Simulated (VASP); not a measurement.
# Ti (I4/mmm) in VASP: a series of runs, part 3 of 3

VASP 6.6.1. Earlier steps stand in the parts before.

## Step 5: Single point, LDA

This run uses another cell than the first one, of 17.29 Å³/atom.

Contents of INCAR:

```
SYSTEM = Ti
PREC = Accurate
ENCUT = 500
EDIFF = 1E-6
ISMEAR = 0
SIGMA = 0.15
LREAL = .FALSE.
LASPH = .TRUE.
NELM = 120
ALGO = Normal
ISIF = 2
LWAVE = .FALSE.
LCHARG = .FALSE.
GGA = CA
NBANDS = 12
GGA_COMPAT = .FALSE.
```

Contents of KPOINTS:

```
regular mesh
0
G
  22 22 22
  0 0 0
```

Contents of POSCAR:

```
Ti
1.0
    0.0000000000      2.2173159675      1.7587750254
    2.2173159675      0.0000000000      1.7587750254
    2.2173159675      2.2173159675      0.0000000000
Ti
1
Direct
    0.0000000000      0.0000000000      0.0000000000
```

Potentials or basis: VASP PAW LDA potentials, release 64 (Ti_sv).

Launch:

```bash
> cat potpaw_LDA.64/Ti_sv/POTCAR > POTCAR
> mpirun -np 1 vasp_std > vasp.out
```

OUTCAR:

```text
SYSTEM = Ti
   PREC = Accurate
   ENCUT = 500
   EDIFF = 1E-6
   ISMEAR = 0
   LREAL = .FALSE.
   LASPH = .TRUE.
   NELM = 120
   ISIF = 2
   GGA = CA

 ion  position               nearest neighbor table
   1  0.000  0.000  0.000-

  LATTYP: Found a body centered tetragonal cell.
 ALAT       =     3.1357583133
 C/A-ratio  =     1.1217541977

  Lattice vectors:

 A1 = (   0.0000000000,  -2.2173159675,  -1.7587750254)
 A2 = (   0.0000000000,   2.2173159675,  -1.7587750254)
 A3 = (   2.2173159675,   0.0000000000,   1.7587750254)

Analysis of symmetry for initial positions (statically):
=====================================================================
 Subroutine PRICEL returns:
 Original cell was already a primitive cell.

 Routine SETGRP: Setting up the symmetry group for a
 body centered tetragonal supercell.

 Subroutine GETGRP returns: Found 16 space group operations
 (whereof 16 operations were pure point group operations)
 out of a pool of 16 trial point group operations.

The static configuration has the point symmetry D_4h.

Analysis of symmetry for dynamics (positions and initial velocities):
=====================================================================
 Subroutine PRICEL returns:
 Original cell was already a primitive cell.

 Routine SETGRP: Setting up the symmetry group for a
 body centered tetragonal supercell.

 Subroutine GETGRP returns: Found 16 space group operations
 (whereof 16 operations were pure point group operations)
 out of a pool of 16 trial point group operations.

The dynamic configuration has the point symmetry D_4h.

 Subroutine INISYM returns: Found 16 space group operations
 (whereof 16 operations are pure point group operations),
 and found     1 'primitive' translations

----------------------------------------------------------------------------------------

                                     Primitive cell
[... 114 lines left out ...]
   GGA     = CA    functional components
   LHFCALC =     F    Hartree Fock is set to
   AEXX    =    0.0000 exact exchange contribution
   IVDW    =     0    specifies the selected vdW correction
   LEPSILON=     F    determine dielectric tensor
   LRPA    =     F    only Hartree local field effects (RPA)
 non-spin polarized calculation
 Gauss-broadening in eV      SIGMA  =   0.15
  energy-cutoff  :      500.00
  volume of cell :       17.29
 maximum number of plane-waves:       451
 NGX is ok and might be reduce to    24

 number of electron      12.0000003 magnetization

 Free energy of the ion-electron system (eV)
  ---------------------------------------------------
  ext. energy  EPLUGINS =         0.00000000
  ---------------------------------------------------
  free energy    TOTEN  =        -8.43760507 eV

  energy without entropy =       -8.41050084  energy(sigma->0) =       -8.42405295

 E-fermi :   7.9256     XC(G=0): -11.8020

 val. band max:        7.9249403458   @ k =  -0.4091  -0.0000   0.3182
 cond. band min:       7.9266120396   @ k =  -0.2727   0.1818   0.0455
 fundamental gap:      0.0016716938
 Fermi energy:         7.9256447972

 k-point     1 :       0.0000    0.0000    0.0000
  band No.  band energies     occupation
      1     -47.9540      2.00000
      2     -24.1772      2.00000
      3     -24.1772      2.00000
      4     -24.1687      2.00000
      5       2.0070      2.00000
      6       8.6526      0.00000
      7       8.6526      0.00000
      8       9.3847      0.00000
      9      10.0921      0.00000
     10      10.9280      0.00000
     11      24.2866      0.00000
     12      26.1334      0.00000
[... 331 lines left out ...]
 k-point    24 :      -0.4545    0.0455    0.0000
  band No.  band energies     occupation
      1     -47.8169      2.00000
      2     -24.8681      2.00000
      3     -24.3677      2.00000
      4     -24.1889      2.00000
      5       5.4648      2.00000
      6       7.8829      1.31275
      7       8.6512      0.00000
      8      10.0007      0.00000
      9      11.2509      0.00000
     10      11.9475      0.00000
     11      16.6587      0.00000
     12      22.0367      0.00000

 [... further k-points ...]

------------------------ aborting loop because EDIFF is reached ----------------------------------------

  FORCE on cell =-STRESS in cart. coord.  units (eV):
  Direction    XX          YY          ZZ          XY          YZ          ZX
  --------------------------------------------------------------------------------------
  -------------------------------------------------------------------------------------
  Total       -1.0106063     -1.0106063     -0.8062015      0.0000000      0.0000000      0.0000000
  in kB      -93.6261379    -93.6261379    -74.6893603      0.0000000      0.0000000      0.0000000
  external PRESSURE =     -87.3138787 kB  Pullay stress =       0.0000000 kB

 VOLUME and BASIS-vectors are now :
 -----------------------------------------------------------------------------
  energy-cutoff  :      500.00
  volume of cell :       17.29
      direct lattice vectors                 reciprocal lattice vectors
     0.000000000  2.217315967  1.758775025    -0.225497857  0.225497857  0.284288776
     2.217315967  0.000000000  1.758775025     0.225497857 -0.225497857  0.284288776
     2.217315967  2.217315967  0.000000000     0.225497857  0.225497857 -0.284288776

 POSITION                                       TOTAL-FORCE (eV/Angst)
 -----------------------------------------------------------------------------------
      0.00000      0.00000      0.00000         0.000000     -0.000000     -0.000000
 -----------------------------------------------------------------------------------
    total drift:                               -0.000000      0.000000      0.000000

  FREE ENERGIE OF THE ION-ELECTRON SYSTEM (eV)
  ---------------------------------------------------
  free  energy   TOTEN  =        -8.4376050686 eV

  energy  without entropy=       -8.4105008359  energy(sigma->0) =       -8.42405295
```

OSZICAR:

```text
N       E                     dE             d eps       ncg     rms          rms(c)
DAV:   1     0.842103456483E+02    0.84210E+02   -0.64221E+03 20076   0.116E+03
DAV:   2    -0.534666090339E+01   -0.89557E+02   -0.87245E+02 20352   0.291E+02
DAV:   3    -0.941874949002E+01   -0.40721E+01   -0.40261E+01 27960   0.632E+01
DAV:   4    -0.950286401602E+01   -0.84115E-01   -0.84011E-01 22368   0.801E+00
DAV:   5    -0.950489228844E+01   -0.20283E-02   -0.20282E-02 23632   0.109E+00    0.815E+00
DAV:   6    -0.844054589561E+01    0.10643E+01   -0.25617E+00 21768   0.218E+01    0.203E+00
DAV:   7    -0.843120037928E+01    0.93455E-02   -0.72055E-02 23696   0.263E+00    0.122E+00
DAV:   8    -0.843719112220E+01   -0.59907E-02   -0.35643E-02 20932   0.237E+00    0.124E-01
DAV:   9    -0.843758188539E+01   -0.39076E-03   -0.20324E-03 24508   0.470E-01    0.686E-02
DAV:  10    -0.843760586064E+01   -0.23975E-04   -0.35292E-04 21248   0.205E-01    0.219E-02
DAV:  11    -0.843760586046E+01    0.18099E-09   -0.47005E-05 21580   0.100E-01    0.101E-02
DAV:  12    -0.843760506856E+01    0.79190E-06   -0.26670E-06 24396   0.166E-02
   1 F= -.84376051E+01 E0= -.84240530E+01  d E =-.271042E-01
```

stdout:

```text
POSCAR found type information on POSCAR Ti
 POSCAR found :  1 types and       1 ions
 scaLAPACK will be used
 LDA part: xc-table for (Slater(with rela. corr.)+CA(PZ))
 , standard interpolation
 POSCAR, INCAR and KPOINTS ok, starting setup
 FFT: planning ... GRIDC
 FFT: planning ... GRID_SOFT
 FFT: planning ... GRID
 WAVECAR not read
 entering main loop
```

Run time: 66 s. Hardware: 1 thread of Intel Xeon Platinum 8559C (Emerald Rapids), shared host; peak memory 0.25 GiB.

What came out:

- Free energy: -8.4376 eV
- Pressure: -8.7 GPa
- Band gap on the k mesh: zero (bands 6 and 7 overlap by 1.55 eV)

Stress tensor (GPa, compression positive):
```
-9.36  0.00  0.00
 0.00 -9.36  0.00
 0.00  0.00 -7.47
```

Caveat: the cell stands under tension.

## Step 6: Summary

```tsv
cell	cutoff (eV)	gap on the mesh (eV)	pressure (GPa)
a = 2.864, b = 2.864, c = 3.429 Å, angles 53.2, 53.2, 73.5°, 1 atom	520	none	-11.9
a = 3.033, b = 3.033, c = 2.791 Å, angles 62.6, 62.6, 54.8°, 1 atom	520	none	-11.6
a = 2.865, b = 2.865, c = 3.174 Å, angles 56.4, 56.4, 67.3°, 1 atom	520	none	-11.7
a = 2.830, b = 2.830, c = 3.136 Å, angles 56.4, 56.4, 67.3°, 1 atom	500	none	-8.7
```

Alike in all rows: task single point; level LDA; potentials or basis VASP PAW LDA potentials, release 64 (Ti_sv); no spin polarisation; k mesh 22 × 22 × 22; smearing gaussian 0.15 eV.

Caveats: the cell stands under tension.

Total energies depend on the potentials used, so only differences within one code and one set of settings carry meaning.
